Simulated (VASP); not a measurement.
# NaF (I4/mmm) in VASP: notebook

Runs on NaF. Level: PBEsol. Tasks: single point.

Everything below comes from runs of VASP 6.6.1. Logs are shortened: lines on timing, memory, paths and dates and some standing lists are left out, and cuts for length are marked.

### Step 1. The cell of the first run

Symmetry: I4/mmm, No. 139, tetragonal system. The conventional cell has a = 3.299 Å, b = 3.299 Å, c = 4.612 Å, α = 90.00°, β = 90.00°, γ = 90.00°. Na (site symmetry 4/mmm) has 6 F at 2.31 to 2.33 Å within 3.0 Å. Within 3.0 Å of F (site symmetry 4/mmm) lie 6 Na at 2.31 to 2.33 Å.

### Step 2. Single point, PBEsol

File INCAR:

```
SYSTEM = NaF
ALGO = Normal
EDIFF = 1E-6
ENCUT = 600
GGA = PS
GGA_COMPAT = .False.
ISIF = 2
ISMEAR = 0
LASPH = .True.
LCHARG = .False.
LREAL = .False.
LWAVE = .False.
NBANDS = 22
NELM = 120
PREC = Accurate
SIGMA = 0.02
```

File KPOINTS:

```
k-points
0
Gamma
  8 8 6
  0 0 0
```

File POSCAR:

```
NaF
1.0
    3.2988506342      0.0000000000      0.0000000000
    0.0000000000      3.2988506342      0.0000000000
    0.0000000000      0.0000000000      4.6118575584
Na F
2 2
Direct
    0.0000000000      0.0000000000      0.0000000000
    0.5000000000      0.5000000000      0.5000000000
    0.5000000000      0.5000000000      0.0000000000
    0.0000000000      0.0000000000      0.5000000000
```

Potentials or basis: VASP PAW PBE potentials, release 64 (Na_pv, F).

Command:

```sh
$ cat potpaw_PBE.64/Na_pv/POTCAR potpaw_PBE.64/F/POTCAR > POTCAR
$ mpirun -np 1 vasp_std > vasp.out
```

OUTCAR:

```text
SYSTEM = NaF
   EDIFF = 1E-6
   ENCUT = 600
   GGA = PS
   ISIF = 2
   ISMEAR = 0
   LASPH = .True.
   LREAL = .False.
   NELM = 120
   PREC = Accurate

 ion  position               nearest neighbor table
   1  0.000  0.000  0.000-   4 2.31   4 2.31   3 2.33   3 2.33   3 2.33   3 2.33
   2  0.500  0.500  0.500-   3 2.31   3 2.31   4 2.33   4 2.33   4 2.33   4 2.33
   3  0.500  0.500  0.000-   2 2.31   2 2.31   1 2.33   1 2.33   1 2.33   1 2.33
   4  0.000  0.000  0.500-   1 2.31   1 2.31   2 2.33   2 2.33   2 2.33   2 2.33

  LATTYP: Found a simple tetragonal cell.
 ALAT       =     3.2988506342
 C/A-ratio  =     1.3980195134

  Lattice vectors:

 A1 = (   3.2988506342,   0.0000000000,   0.0000000000)
 A2 = (   0.0000000000,   3.2988506342,   0.0000000000)
 A3 = (   0.0000000000,   0.0000000000,   4.6118575584)

Analysis of symmetry for initial positions (statically):
=====================================================================
 Subroutine PRICEL returns following result:

  LATTYP: Found a body centered tetragonal cell.
 ALAT       =     3.2988506342
 C/A-ratio  =     1.3980195134

  Lattice vectors:

 A1 = (  -1.6494253171,  -1.6494253171,  -2.3059287792)
 A2 = (   1.6494253171,   1.6494253171,  -2.3059287792)
 A3 = (   1.6494253171,  -1.6494253171,   2.3059287792)

   2 primitive cells build up your supercell.

 Routine SETGRP: Setting up the symmetry group for a
 simple tetragonal supercell.

 Subroutine GETGRP returns: Found 16 space group operations
 (whereof 16 operations were pure point group operations)
 out of a pool of 16 trial point group operations.

The static configuration has the point symmetry D_4h.

Analysis of symmetry for dynamics (positions and initial velocities):
=====================================================================
 Subroutine PRICEL returns following result:

  LATTYP: Found a body centered tetragonal cell.
 ALAT       =     3.2988506342
 C/A-ratio  =     1.3980195134

  Lattice vectors:

 A1 = (  -1.6494253171,  -1.6494253171,  -2.3059287792)
 A2 = (   1.6494253171,   1.6494253171,  -2.3059287792)
 A3 = (   1.6494253171,  -1.6494253171,   2.3059287792)

   2 primitive cells build up your supercell.

 Routine SETGRP: Setting up the symmetry group for a
 simple tetragonal supercell.

 Subroutine GETGRP returns: Found 16 space group operations
 (whereof 16 operations were pure point group operations)
 out of a pool of 16 trial point group operations.

The dynamic configuration has the point symmetry D_4h.

 Subroutine INISYM returns: Found 16 space group operations
 (whereof 16 operations are pure point group operations),
 and found     2 'primitive' translations

----------------------------------------------------------------------------------------

                                     Primitive cell

  volume of cell :      25.0941

  direct lattice vectors                    reciprocal lattice vectors
    -1.649425317 -1.649425317 -2.305928779     0.000000000 -0.303135883 -0.216832369
     1.649425317  1.649425317 -2.305928779     0.303135883  0.000000000 -0.216832369
     1.649425317 -1.649425317  2.305928779     0.303135883 -0.303135883  0.000000000

  length of vectors
     3.280017574  3.280017574  3.280017574     0.372703152  0.372703152  0.428698877

  position of ions in fractional coordinates (direct lattice)
     0.000000000  0.000000000  0.000000000
     0.500000000  0.500000000  0.000000000

  ion indices of the primitive-cell ions
   primitive index   ion index
                 1           1
                 2           4

----------------------------------------------------------------------------------------

 KPOINTS: k-points

Automatic generation of k-mesh.
 Grid dimensions read from file:
 generate k-points for:    8    8    6

 Generating k-lattice:

  Cartesian coordinates                     Fractional coordinates (reciprocal lattice)
     0.037891985  0.000000000  0.000000000     0.125000000  0.000000000  0.000000000
     0.000000000  0.037891985  0.000000000     0.000000000  0.125000000  0.000000000
     0.000000000  0.000000000  0.036138728     0.000000000  0.000000000  0.166666667

  Length of vectors
     0.037891985  0.037891985  0.036138728

  Shift w.r.t. Gamma in fractional coordinates (k-lattice)
     0.000000000  0.000000000  0.000000000

 Subroutine IBZKPT returns following result:
 ===========================================

 Found     60 irreducible k-points:

 Following reciprocal coordinates:
            Coordinates               Weight
  0.000000  0.000000  0.000000      1.000000
  0.125000  0.000000  0.000000      4.000000
  0.250000  0.000000  0.000000      4.000000
  0.375000  0.000000  0.000000      4.000000
  0.500000  0.000000  0.000000      2.000000
  0.125000  0.125000  0.000000      4.000000
[... 16 lines left out ...]
  0.375000  0.125000  0.166667     16.000000
  0.500000  0.125000  0.166667      8.000000
 [... further k-points ...]
   k-points           NKPTS =     60   k-points in BZ     NKDIM =     60   number of bands    NBANDS=     22
   number of dos      NEDOS =    301   number of ions     NIONS =      4
   total plane-waves  NPLWV =  31360
   dimension x,y,z NGX =    28 NGY =   28 NGZ =   40
   dimension x,y,z NGXF=    56 NGYF=   56 NGZF=   80
   ions per type =               2   2
   NGX,Y,Z   is equivalent  to a cutoff of  14.11, 14.11, 14.42 a.u.
   NGXF,Y,Z  is equivalent  to a cutoff of  28.22, 28.22, 28.84 a.u.
 SYSTEM =  NaF
   PREC   = accura    normal or accurate (medium, high low for compatibility)
   ISTART =      0    job   : 0-new  1-cont  2-samecut
   ICHARG =      2    charge: 1-file 2-atom 10-const
   ISPIN  =      1    spin polarized calculation?
   LNONCOLLINEAR =      F non collinear calculations
   LSORBIT =      F    spin-orbit coupling
   LASPH  =      T    aspherical Exc in radial PAW
   ENCUT  =  600.0 eV  44.10 Ry    6.64 a.u.   6.59  6.59  9.21*2*pi/ulx,y,z
   NELM   =    120;   NELMIN=  2; NELMDL= -5     # of ELM steps
   EDIFF  = 0.1E-05   stopping-criterion for ELM
   LREAL  =      F    real-space projection
   EDIFFG = 0.1E-04   stopping-criterion for IOM
   NSW    =      0    number of steps for IOM
   IBRION =     -1    ionic relax: 0-MD 1-quasi-New 2-CG
   NFREE  =      0    steps in history (QN), initial steepest desc. (CG)
   ISIF   =      2    stress and relaxation
   ISYM   =      2    0-nonsym 1-usesym 2-fastsym
   POTIM  = 0.5000    time-step for ionic-motion
   TEBEG  =    0.0;   TEEND  =   0.0 temperature during run
   PSTRESS=    0.0 pullay stress
   NELECT =      28.0000    total number of electrons
   NUPDOWN=      -1.0000    fix difference up-down
   EMIN   =  10.00;   EMAX   =-10.00  energy-range for DOS
   EFERMI =   0.00;   METHOD = LEGACY
   ISMEAR =     0;   SIGMA  =   0.02  broadening in eV -4-tet -1-fermi 0-gaus
   EFERMI_NEDOS =   21; number of points for ismear=-14 and -15
   IALGO  =     38    algorithm
   IMIX   =      4    mixing-type and parameters
     AMIX     =   0.40;   BMIX     =  1.00
     AMIX_MAG =   1.60;   BMIX_MAG =  1.00
  volume/ion in A,a.u.               =      12.55        84.67
  Fermi-wavevector in a.u.,A,eV,Ry     =   1.347702  2.546787 24.712260  1.816300
  Thomas-Fermi vector in A             =   2.475431
   LORBIT       =      0    0 simple, 1 ext, 2 COOP (PROOUT), +10 PAW based schemes
   GGA     = PS    functional components
   LHFCALC =     F    Hartree Fock is set to
   AEXX    =    0.0000 exact exchange contribution
   IVDW    =     0    specifies the selected vdW correction
   LEPSILON=     F    determine dielectric tensor
   LRPA    =     F    only Hartree local field effects (RPA)
 non-spin polarized calculation
 Gauss-broadening in eV      SIGMA  =   0.02
  energy-cutoff  :      600.00
  volume of cell :       50.19
 maximum number of plane-waves:      1698
 NGX is ok and might be reduce to    28

 number of electron      28.0000018 magnetization

 Free energy of the ion-electron system (eV)
  ---------------------------------------------------
  ext. energy  EPLUGINS =         0.00000000
  ---------------------------------------------------
  free energy    TOTEN  =       -17.53990287 eV

  energy without entropy =      -17.53990287  energy(sigma->0) =      -17.53990287

 E-fermi :  -2.1191     XC(G=0):  -9.2904

 val. band max:       -2.2151768412   @ k =   0.0000   0.0000   0.0000
 cond. band min:       3.9018226964   @ k =   0.0000   0.0000   0.0000
 fundamental gap:      6.1169995375
 Fermi energy:        -2.1190693143

 k-point     1 :       0.0000    0.0000    0.0000
  band No.  band energies     occupation
      1     -21.2585      2.00000
      2     -21.1476      2.00000
      3     -21.0651      2.00000
      4     -21.0651      2.00000
      5     -21.0101      2.00000
      6     -21.0101      2.00000
[... 14 lines left out ...]
     21      16.6255      0.00000
     22      17.2249      0.00000

 k-point     2 :       0.1250    0.0000    0.0000
  band No.  band energies     occupation
      1     -21.3990      2.00000
      2     -21.2789      2.00000
      3     -21.1410      2.00000
      4     -21.0610      2.00000
      5     -21.0106      2.00000
      6     -21.0102      2.00000
[... 14 lines left out ...]
     21      16.7568      0.00000
     22      16.9183      0.00000

 k-point     3 :       0.2500    0.0000    0.0000
  band No.  band energies     occupation
      1     -21.5725      2.00000
      2     -21.4885      2.00000
      3     -21.1226      2.00000
      4     -21.0503      2.00000
      5     -21.0228      2.00000
      6     -21.0114      2.00000
[... 14 lines left out ...]
     21      16.9016      0.00000
     22      17.3401      0.00000
[... 476 lines left out ...]
 k-point    23 :       0.3750    0.1250    0.1667
  band No.  band energies     occupation
      1     -21.6928      2.00000
      2     -21.6561      2.00000
      3     -21.0746      2.00000
      4     -21.0481      2.00000
      5     -21.0329      2.00000
      6     -21.0267      2.00000
[... 14 lines left out ...]
     21      16.3605      0.00000
     22      17.3043      0.00000

 k-point    24 :       0.5000    0.1250    0.1667
  band No.  band energies     occupation
      1     -21.7066      2.00000
      2     -21.7066      2.00000
      3     -21.0534      2.00000
      4     -21.0534      2.00000
      5     -21.0339      2.00000
      6     -21.0339      2.00000
[... 14 lines left out ...]
     21      16.8997      0.00000
     22      16.8997      0.00000

 [... further k-points ...]
[... 5 lines left out ...]
  --------------------------------------------------------------------------------------
  -------------------------------------------------------------------------------------
  Total       -0.3083837     -0.3083837     -0.0228304      0.0000000      0.0000000     -0.0000000
  in kB       -9.8446614     -9.8446614     -0.7288231      0.0000000      0.0000000     -0.0000000
  external PRESSURE =      -6.8060486 kB  Pullay stress =       0.0000000 kB

 VOLUME and BASIS-vectors are now :
 -----------------------------------------------------------------------------
  energy-cutoff  :      600.00
  volume of cell :       50.19
      direct lattice vectors                 reciprocal lattice vectors
     3.298850634  0.000000000  0.000000000     0.303135883  0.000000000  0.000000000
     0.000000000  3.298850634  0.000000000     0.000000000  0.303135883  0.000000000
     0.000000000  0.000000000  4.611857558     0.000000000  0.000000000  0.216832369

 POSITION                                       TOTAL-FORCE (eV/Angst)
 -----------------------------------------------------------------------------------
      0.00000      0.00000      0.00000        -0.000000     -0.000000      0.000000
      1.64943      1.64943      2.30593        -0.000000     -0.000000     -0.000000
      1.64943      1.64943      0.00000         0.000000      0.000000      0.000000
      0.00000      0.00000      2.30593        -0.000000     -0.000000      0.000000
 -----------------------------------------------------------------------------------
    total drift:                                0.000000      0.000000      0.000000

  FREE ENERGIE OF THE ION-ELECTRON SYSTEM (eV)
  ---------------------------------------------------
  free  energy   TOTEN  =       -17.5399028682 eV

  energy  without entropy=      -17.5399028682  energy(sigma->0) =      -17.53990287
```

Run time: 58 s. Hardware: 1 thread of Intel Xeon 8481C, shared host; peak memory 0.21 GiB.

Results:

```
Free energy            : -17.5399 eV
Pressure               : -0.7 GPa
Band gap on the k mesh : 6.12 eV
```

Stress tensor (GPa, compression positive):
```
-0.98  0.00  0.00
 0.00 -0.98  0.00
 0.00  0.00 -0.07
```

Levels at points of the mesh, in eV from the valence-band top:
```tsv
k point	band 12	band 13	band 14	band 15	band 16	band 17
(0.00, 0.00, 0.00)	0.00	0.00	0.00	6.12	13.00	13.01
(0.50, 0.00, 0.00)	-0.56	-0.25	-0.25	10.16	10.16	13.72
(0.50, 0.50, 0.00)	-0.41	-0.39	-0.39	12.86	12.86	13.11
(0.00, 0.00, 0.50)	-0.22	-0.22	-0.22	8.56	8.56	14.72
(0.50, 0.00, 0.50)	-0.26	-0.25	-0.25	10.55	10.55	12.26
(0.50, 0.50, 0.50)	-0.88	-0.59	-0.59	12.96	12.96	12.96
```

Caveat: the PAW data sets were made with another functional, which shifts forces and pressure a little. A k mesh can miss the band edges.

### Step 3. Single point, PBEsol

This run uses another cell than the first one, of 12.51 Å³/atom.

File INCAR:

```
PREC = Accurate ; ENCUT = 600
EDIFF = 1E-6 ; ISMEAR = 0
SIGMA = 0.1 ; LREAL = F
LASPH = T ; NELM = 120
ALGO = Normal ; ISIF = 2
LWAVE = F ; LCHARG = F
GGA = PS ; NBANDS = 22
GGA_COMPAT = F
```

File KPOINTS:

```
Automatic mesh
0
Gamma
  6 6 4
```

Edit POSCAR of step 2 so:

```diff
@@ -4,3 +4,3 @@
     0.0000000000      3.2988506342      0.0000000000
-    0.0000000000      0.0000000000      4.6118575584
+    0.0000000000      0.0000000000      4.5998454914
 Na F
```

Potentials or basis: VASP PAW PBE potentials, release 64 (Na_pv, F).

Command:

```sh
$ cat potpaw_PBE.64/Na_pv/POTCAR potpaw_PBE.64/F/POTCAR > POTCAR
$ mpirun -np 1 vasp_std > vasp.out
```

Wall time 25 s (1 thread of Intel Xeon 8481C, shared host); peak memory 0.19 GiB.

It converged, with:

| Property | Result |
| --- | --- |
| Free energy | -17.5395 eV |
| Pressure | -0.6 GPa |
| Band gap on the k mesh | 6.13 eV |

Stress tensor (GPa, compression positive):
```
-0.93  0.00  0.00
 0.00 -0.93  0.00
 0.00  0.00  0.21
```

Levels at points of the mesh, in eV from the valence-band top:
```csv
k point,band 11,band 12,band 13,band 14,band 15,band 16,band 17,band 18
"(0.00, 0.00, 0.00)",-0.42,0.00,0.00,0.00,6.13,12.99,13.05,13.51
"(0.50, 0.00, 0.00)",-0.56,-0.56,-0.25,-0.25,10.17,10.17,13.75,13.75
"(0.50, 0.50, 0.00)",-0.41,-0.41,-0.39,-0.39,12.87,12.87,13.12,13.12
"(0.00, 0.00, 0.50)",-0.22,-0.22,-0.22,-0.22,8.59,8.59,14.72,14.72
"(0.50, 0.00, 0.50)",-0.26,-0.26,-0.25,-0.25,10.57,10.57,12.28,12.28
"(0.50, 0.50, 0.50)",-0.88,-0.88,-0.59,-0.59,12.97,12.97,12.97,12.97
```

Caveat: the PAW data sets were made with another functional, which shifts forces and pressure a little.
